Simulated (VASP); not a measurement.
A run of VASP 6.6.1 is set up as follows.

File INCAR:

```
PREC = Accurate ; ENCUT = 500
EDIFF = 1E-6 ; ISMEAR = -1
SIGMA = 0.08 ; LREAL = False
LASPH = True ; NELM = 120
ALGO = Normal ; ISIF = 2
LWAVE = False ; LCHARG = False
GGA = PE ; NBANDS = 12
GGA_COMPAT = False
```

Contents of KPOINTS:

```
Automatic mesh
0
Gamma
  23 23 23
```

The input POSCAR:

```
V
1.0
   -1.1793264548      1.1793264548      1.1793264548
    1.1793264548     -1.1793264548      1.1793264548
    1.1793264548      1.1793264548     -1.1793264548
V
1
Direct
    0.0000000000      0.0000000000      0.0000000000
```

Potentials or basis: VASP PAW PBE potentials, release 64 (V_sv).

The run is started by

```sh
$ cat potpaw_PBE.64/V_sv/POTCAR > POTCAR
$ mpirun -np 1 vasp_std > vasp.out
```

(1) Estimate the band gap on the k mesh.

(2) What does it give for the pressure?

## Answers

(1) zero (an odd number of electrons rules out a gap without spin polarisation).

(2) 478.8 GPa.

Caveat: atoms lie so close that the PAW spheres overlap strongly, which falsifies energies and pressures; the cell stands under pressure.

Run time: the PBE single point behind this took 18 s of wall time on one MPI rank of Intel Xeon 8481C. The host was shared, so the time is rough.
